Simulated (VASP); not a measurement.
# Si12O23 (a cell with a defect) in VASP: notebook

Runs on Si12O23 (a cell with a defect). Level: PBE. Tasks: electric field gradients.

Program: VASP 6.6.1. These are calculated values, not measurements. Logs are shortened: lines on timing, memory, paths and dates and some standing lists are left out, and cuts for length are marked.

## Step 1: The cell of the first run

The cell holds a defect, 35 atoms: a = 7.454 Å, b = 7.454 Å, c = 10.042 Å, α = 70.32°, β = 70.32°, γ = 71.37°.

## Step 2: Electric field gradients, PBE, collinear spin

INCAR

```
PREC = Accurate
ENCUT = 520
EDIFF = 1E-8
ISMEAR = 0
SIGMA = 0.01
LREAL = F
LASPH = T
NELM = 200
ALGO = Normal
ISIF = 2
LWAVE = F
LCHARG = F
ISPIN = 2
MAGMOM = 0 0.06 0 0 0 0 0 0 0 0.07 0 0 0.06 0 0 0 0 0.06 0 0 0.01 0 0.01 0 0 0 0.01 0 0 0 0 0.01 0 0 0.01
LORBIT = 11
NUPDOWN = 1.0
GGA = PE
LEFG = T
NELECT = 187.0
NBANDS = 120
GGA_COMPAT = F
```

KPOINTS

```
Automatic mesh
0
Gamma
  1 1 1
  0.25 0.25 0.25
```

POSCAR

```
Si12O23
1.0
   -2.5104095144      4.3481568267      5.5092742089
    5.0208190287      0.0000000000      5.5092742089
    5.0208190287      8.6963136534      0.0000000000
Si O
12 23
Direct
    0.4046437087      0.9383997638      0.0315484195
    0.8858247802      0.4340846578      0.3161699993
    0.0006835979      0.0063080440      0.2619270789
    0.4857587924      0.5021133811      0.0058343617
    0.0995376359      0.5728530024      0.4564656987
    0.5890273271      0.0822349680      0.2063344284
    0.4249269864      0.9071205302      0.5313930399
    0.8946984819      0.4309831368      0.7824829020
    0.0064318379     -0.0129654074      0.7618591197
    0.5426314212      0.4830321673      0.4654433520
    0.0619620284      0.5757305868      0.9746908609
    0.6024118387      0.0756402922      0.6969483779
    0.0839084646      0.4692068934      0.3428518683
    0.5526467021      0.9748316246      0.1032266230
    0.0705520892      0.8097722153      0.3827525116
    0.5564848547      0.3167772496      0.1336020927
    0.1787072030      0.0248585302      0.1111959537
    0.3036911759      0.4761427333      0.5006313552
    0.8134730148      0.9897434138      0.2196532123
    0.4441020735      0.7036001275      0.0523758222
    0.9453992129      0.1932426428      0.3264336666
    0.4342224213      0.0494011637      0.3658399742
    0.9111842262      0.5354723839      0.1347780620
    0.0182104159      0.4846516623      0.8649597227
    0.5612598734      0.9575944846      0.6048062360
    0.0418322126      0.8119295658      0.9069174899
    0.5938137117      0.3023171458      0.6140993493
    0.1977524268     -0.0395305645      0.6258040729
    0.6608496059      0.4994910179      0.8561701766
    0.2907382610      0.4794557563      0.9801035896
    0.8210194839      0.9672961589      0.7220037624
    0.5065850496      0.6837204422      0.5226890750
    0.9609456528      0.1939633901      0.8021842847
    0.4444015481      0.0517667464      0.8585129710
    0.9276332535      0.5452915533      0.6111133596
```

Potentials or basis: VASP PAW PBE potentials, release 64 (Si, O).

Started as:

```
cat potpaw_PBE.64/Si/POTCAR potpaw_PBE.64/O/POTCAR > POTCAR
mpirun -np 1 vasp_std > vasp.out
```

OUTCAR:

```text
PREC = Accurate
   ENCUT = 520
   EDIFF = 1E-8
   ISMEAR = 0
   LREAL = F
   LASPH = T
   NELM = 200
   ISIF = 2
   ISPIN = 2
   LORBIT = 11
   NUPDOWN = 1.0
   GGA = PE
   NELECT = 187.0

 ion  position               nearest neighbor table
   1  0.405  0.938  0.032-  17 1.62  34 1.63  20 1.63  14 1.63   3 3.13  12 3.13
   2  0.886  0.434  0.316-  21 1.68  23 1.69  13 1.70  10 2.47   5 3.02
   3  0.001  0.006  0.262-  21 1.61  15 1.62  19 1.64  17 1.64   1 3.13   6 3.14
   4  0.486  0.502  0.006-  16 1.62  29 1.63  20 1.63  30 1.63   6 3.11   8 3.13  11 3.13
   5  0.100  0.573  0.456-  18 1.60  13 1.63  15 1.64  35 1.65   2 3.02   8 3.08
   6  0.589  0.082  0.206-  22 1.62  16 1.62  19 1.63  14 1.63   7 3.05   4 3.11   3 3.14
   7  0.425  0.907  0.531-  32 1.60  25 1.63  28 1.63  22 1.64   6 3.05
   8  0.895  0.431  0.782-  35 1.62  29 1.63  24 1.63  33 1.64   5 3.08   4 3.13
   9  0.006  0.987  0.762-  28 1.62  31 1.62  33 1.63  26 1.63  11 3.08  12 3.11
  10  0.543  0.483  0.465-  32 1.69  27 1.70  18 1.71   2 2.47  12 3.15
  11  0.062  0.576  0.975-  23 1.62  24 1.63  26 1.64  30 1.64   9 3.08   4 3.13
  12  0.602  0.076  0.697-  27 1.60  25 1.62  31 1.63  34 1.64   9 3.11   1 3.13  10 3.15
  13  0.084  0.469  0.343-   5 1.63   2 1.70
  14  0.553  0.975  0.103-   1 1.63   6 1.63
  15  0.071  0.810  0.383-   3 1.62   5 1.64
  16  0.556  0.317  0.134-   4 1.62   6 1.62
  17  0.179  0.025  0.111-   1 1.62   3 1.64
[... 16 lines left out ...]
  34  0.444  0.052  0.859-   1 1.63  12 1.64
  35  0.928  0.545  0.611-   8 1.62   5 1.65

  LATTYP: Found a base centered monoclinic cell.
 ALAT       =    12.1085520585
 B/A-ratio  =     0.7181959999
 C/A-ratio  =     0.8293013078
 COS(beta)  =    -0.4146506539

  Lattice vectors:

 A1 = (   2.5104095144,  -4.3481568267,  -5.5092742089)
 A2 = (  -5.0208190287,   0.0000000000,  -5.5092742089)
 A3 = (   5.0208190287,   8.6963136534,   0.0000000000)

Analysis of symmetry for initial positions (statically):
=====================================================================
 Subroutine PRICEL returns:
 Original cell was already a primitive cell.

 Routine SETGRP: Setting up the symmetry group for a
 base centered monoclinic supercell.

 Subroutine GETGRP returns: Found  1 space group operations
 (whereof  1 operations were pure point group operations)
 out of a pool of  4 trial point group operations.

The static configuration has the point symmetry C_1 .

Analysis of symmetry for dynamics (positions and initial velocities):
=====================================================================
 Subroutine PRICEL returns:
 Original cell was already a primitive cell.

 Routine SETGRP: Setting up the symmetry group for a
 base centered monoclinic supercell.

 Subroutine GETGRP returns: Found  1 space group operations
 (whereof  1 operations were pure point group operations)
 out of a pool of  4 trial point group operations.

The dynamic configuration has the point symmetry C_1 .

Analysis of structural, dynamic, and magnetic symmetry:
=====================================================================
 Subroutine PRICEL returns:
 Original cell was already a primitive cell.

 Routine SETGRP: Setting up the symmetry group for a
 base centered monoclinic supercell.

 Subroutine GETGRP returns: Found  1 space group operations
 (whereof  1 operations were pure point group operations)
 out of a pool of  4 trial point group operations.

The overall configuration has the point symmetry C_1 .

 Subroutine INISYM returns: Found  1 space group operations
 (whereof  1 operations are pure point group operations),
 and found     1 'primitive' translations

----------------------------------------------------------------------------------------

                                     Primitive cell

[... 172 lines left out ...]

 Free energy of the ion-electron system (eV)
  ---------------------------------------------------
  ext. energy  EPLUGINS =         0.00000000
  ---------------------------------------------------
  free energy    TOTEN  =      -268.24932405 eV

  energy without entropy =     -268.24932405  energy(sigma->0) =     -268.24932405

 E-fermi :   1.6568     XC(G=0):  -8.8723

 val. band max:        5.3656859283   @ k =   0.2500   0.2500   0.2500
 cond. band min:       6.4481180246   @ k =   0.2500   0.2500   0.2500
 fundamental gap:      1.0824320962
 Fermi energy:         5.4577070095

 spin component 1

 k-point     1 :       0.2500    0.2500    0.2500
  band No.  band energies     occupation
      1     -18.6727      1.00000
      2     -18.3309      1.00000
      3     -18.1743      1.00000
      4     -18.0636      1.00000
      5     -17.9913      1.00000
      6     -17.8545      1.00000
[... 97 lines left out ...]
    104       9.4518      0.00000
    105       9.5934      0.00000
 Fermi energy:         1.6567994417

 spin component 2

 k-point     1 :       0.2500    0.2500    0.2500
  band No.  band energies     occupation
      1     -18.6698      1.00000
      2     -18.3290      1.00000
      3     -18.1716      1.00000
      4     -18.0610      1.00000
      5     -17.9848      1.00000
      6     -17.8483      1.00000
[... 97 lines left out ...]
    104       9.4737      0.00000
    105       9.6421      0.00000
 [bands above 105 left out]

------------------------ aborting loop because EDIFF is reached ----------------------------------------

  FORCE on cell =-STRESS in cart. coord.  units (eV):
  Direction    XX          YY          ZZ          XY          YZ          ZX
  --------------------------------------------------------------------------------------
  -------------------------------------------------------------------------------------
  Total        3.4570716      7.9826002      8.7791298     -2.4217823     -0.1095323     -0.8651935
  in kB       11.5129020     26.5840297     29.2366700     -8.0651329     -0.3647697     -2.8813080
  external PRESSURE =      22.4445339 kB  Pullay stress =       0.0000000 kB

 VOLUME and BASIS-vectors are now :
 -----------------------------------------------------------------------------
  energy-cutoff  :      520.00
  volume of cell :      481.10
      direct lattice vectors                 reciprocal lattice vectors
    -2.510409514  4.348156827  5.509274209    -0.099585346  0.057495626  0.090756056
     5.020819029  0.000000000  5.509274209     0.099585346 -0.057495626  0.090756056
     5.020819029  8.696313653  0.000000000     0.049792673  0.086243439 -0.045378028

 POSITION                                       TOTAL-FORCE (eV/Angst)
 -----------------------------------------------------------------------------------
      3.85411      2.03381      7.39919        -0.010894     -0.013333      0.003283
      1.54311      6.60122      7.27174         0.011943     -0.024941     -0.031428
      1.34504      2.28077      0.03852        -0.004167     -0.008443      0.004160
      1.33086      2.16289      5.44246         0.005617      0.006802      0.004428
      4.91814      4.40237      3.70438         0.051541      0.005387      0.005462
     -0.02985      4.35553      3.69817        -0.010519     -0.009298      0.011193
[... 27 lines left out ...]
      3.45472      9.39823      2.73353        -0.016698     -0.000389      0.002896
      3.47736      9.34793      8.11475        -0.026842     -0.014336      0.017895
 -----------------------------------------------------------------------------------
    total drift:                               -0.000883     -0.000115     -0.003052

  FREE ENERGIE OF THE ION-ELECTRON SYSTEM (eV)
  ---------------------------------------------------
  free  energy   TOTEN  =      -268.2493240543 eV

  energy  without entropy=     -268.2493240543  energy(sigma->0) =     -268.24932405

 Electric field gradients (V/A^2)
---------------------------------------------------------------------
 ion       V_xx      V_yy      V_zz      V_xy      V_xz      V_yz
---------------------------------------------------------------------
   1      -4.033     4.470    -0.437    -9.062     4.135     1.131
   2     -40.558    30.422    10.136   -16.303    30.138    -7.632
   3      -9.898     6.240     3.658     5.516    -8.890     1.534
   4      -2.656     4.909    -2.253     9.085     2.048     0.513
   5       5.670   -16.546    10.876    -0.318    -0.790   -11.717
   6       7.154    -5.300    -1.854    -0.214     4.701     3.799
[... 27 lines left out ...]
  34     -16.508    18.754    -2.246    40.054   -43.441   -56.735
  35     -18.136    20.380    -2.244    39.227   -40.234   -55.408
---------------------------------------------------------------------

 Electric field gradients after diagonalization (V/A^2)
 (convention: |V_zz| > |V_xx| > |V_yy|)
----------------------------------------------------------------------
 ion       V_xx      V_yy      V_zz     asymmetry (V_yy - V_xx)/ V_zz
----------------------------------------------------------------------
   1      10.388     0.953   -11.341       0.832
   2      42.303    13.874   -56.177       0.506
   3       8.927     6.814   -15.741       0.134
   4      -9.018    -2.133    11.151       0.617
   5      15.242     5.640   -20.882       0.460
   6      -8.288    -0.996     9.284       0.785
[... 27 lines left out ...]
  34     -55.246   -41.194    96.440       0.146
  35     -52.528   -41.062    93.591       0.123
----------------------------------------------------------------------

           NMR quadrupolar parameters

 Cq : quadrupolar parameter    Cq=e*Q*V_zz/h
 eta: asymmetry parameters     (V_yy - V_xx)/ V_zz
 Q  : nuclear electric quadrupole moment in mb (millibarn)
----------------------------------------------------------------------
 ion       Cq(MHz)       eta       Q (mb)
----------------------------------------------------------------------
   1      -0.027       0.832       1.000
   2      -0.136       0.506       1.000
   3      -0.038       0.134       1.000
   4       0.027       0.617       1.000
   5      -0.050       0.460       1.000
   6       0.022       0.785       1.000
[... 27 lines left out ...]
  34       0.233       0.146       1.000
  35       0.226       0.123       1.000
----------------------------------------------------------------------

 total charge

# of ion       s       p       d       tot
------------------------------------------
    1        0.635   0.975   0.000   1.610
    2        0.709   0.861   0.000   1.570
    3        0.637   0.979   0.000   1.616
    4        0.637   0.981   0.000   1.618
    5        0.646   0.986   0.000   1.632
    6        0.639   0.983   0.000   1.622
[... 27 lines left out ...]
   34        1.547   3.683   0.000   5.230
   35        1.551   3.683   0.000   5.234
--------------------------------------------------
tot         43.402  96.180   0.000 139.581

 magnetization (x)

# of ion       s       p       d       tot
------------------------------------------
    1        0.000   0.000   0.000   0.000
    2        0.064   0.056   0.000   0.120
    3        0.001   0.002   0.000   0.002
    4        0.001   0.000   0.000   0.001
    5        0.001   0.002   0.000   0.003
    6        0.000   0.000   0.000   0.000
[... 27 lines left out ...]
   34        0.000  -0.000   0.000  -0.000
   35        0.001   0.004   0.000   0.005
--------------------------------------------------
tot          0.159   0.274   0.000   0.433
```

Wall time 6.6 min (1 thread of Oxide Virtual Turin-like, shared host); peak memory 0.73 GiB.

What came out:

```yaml
Free_energy: -268.2493 eV
Largest_force: 0.052 eV/Å
Net_moment: 1.00 μB per cell
Site_moments: Si +0.00, +0.12, +0.14 (each value once); O +0.05, +0.00, +0.06, +0.01, -0.00 (each value once) μB
Largest_electric_field_gradient_by_atom: Si -11.3, -56.2, -15.7, +11.2, -20.9, +9.3, -17.5, -14.9, +7.9, -46.1, -15.4, -17.3; O +77.6, +98.1, +96.1, +95.1, +96.3, +84.9, +96.6, +101.1, +90.0, +96.9, +103.0, +97.1, +92.3, +90.7, +102.2, +96.0, +96.7, +92.7, +98.5, +102.1, +96.4, +93.6 (each value once) V/Å²
Valence_electrons_inside_the_program's_atomic_spheres: Si 1.61, 1.57, 1.62, 1.63, 1.60, 1.54 (each value once); O 5.19, 5.23, 5.24, 5.25, 5.21, 5.22 (each value once)
```

Forces in eV/Å, atoms in the order of the input:
```
Si  -0.011 -0.013  0.003
Si   0.012 -0.025 -0.031
Si  -0.004 -0.008  0.004
Si   0.006  0.007  0.004
Si   0.052  0.005  0.005
Si  -0.011 -0.009  0.011
Si   0.028  0.010 -0.010
Si   0.003  0.009 -0.014
Si  -0.009  0.012  0.011
Si  -0.004  0.031  0.019
Si  -0.013 -0.007 -0.001
Si  -0.018  0.009 -0.019
O   -0.013 -0.013 -0.008
O    0.014  0.000  0.000
O   -0.020  0.003 -0.019
O   -0.010 -0.007 -0.004
O    0.008  0.014 -0.014
O   -0.017  0.021  0.020
O    0.011  0.014  0.009
O   -0.004 -0.008  0.002
O    0.018 -0.004  0.010
O   -0.005  0.013 -0.001
O    0.007  0.021 -0.007
O    0.013 -0.007  0.000
O    0.016 -0.014 -0.005
O   -0.009 -0.006 -0.004
O    0.002 -0.029  0.011
O   -0.006  0.016  0.010
O   -0.003  0.015  0.003
O    0.011  0.002  0.005
O    0.016 -0.002 -0.003
O   -0.018 -0.020 -0.014
O    0.003 -0.012  0.006
O   -0.017  0.000  0.003
O   -0.027 -0.014  0.018
```

Electric field gradients, principal values (V/Å²):
```tsv
atom	least	middle	greatest (by size)
1 Si	0.953	10.388	-11.341
2 Si	13.874	42.303	-56.177
3 Si	6.814	8.927	-15.741
4 Si	-2.133	-9.018	11.151
5 Si	5.640	15.242	-20.882
6 Si	-0.996	-8.288	9.284
7 Si	3.845	13.643	-17.488
8 Si	5.337	9.516	-14.853
9 Si	-0.605	-7.295	7.899
10 Si	10.832	35.275	-46.107
11 Si	3.317	12.078	-15.395
12 Si	0.754	16.499	-17.252
13 O	-24.122	-53.448	77.569
14 O	-44.564	-53.523	98.087
15 O	-42.126	-53.938	96.064
16 O	-37.823	-57.247	95.070
17 O	-40.197	-56.111	96.309
18 O	-27.520	-57.364	84.883
19 O	-42.517	-54.041	96.558
20 O	-46.713	-54.382	101.095
21 O	-44.801	-51.332	96.133
22 O	-33.766	-56.246	90.012
23 O	-41.199	-55.703	96.902
24 O	-50.095	-52.895	102.990
25 O	-45.372	-51.711	97.083
26 O	-34.659	-57.686	92.345
27 O	-31.949	-58.794	90.743
28 O	-49.920	-52.315	102.235
29 O	-43.704	-52.345	96.048
30 O	-40.697	-55.958	96.655
31 O	-36.768	-55.893	92.661
32 O	-42.440	-56.107	98.547
33 O	-49.308	-52.794	102.102
34 O	-41.194	-55.246	96.440
35 O	-41.062	-52.528	93.591
```

Caveat: the k points lie up to 0.92 Å⁻¹ apart, too coarse for converged energies, forces and pressures; the cell carries a net charge on a neutralising background, which shifts energy and pressure; the cell is charged against a uniform background, so pressure and absolute levels hang on convention; without QUAD_EFG the Cq values of the log hold for a quadrupole moment of 1 mb, not for the nuclei; the total moment is fixed, so each spin has its own Fermi level and the state may be an excited one.

(Continued in part 2 of 2.)
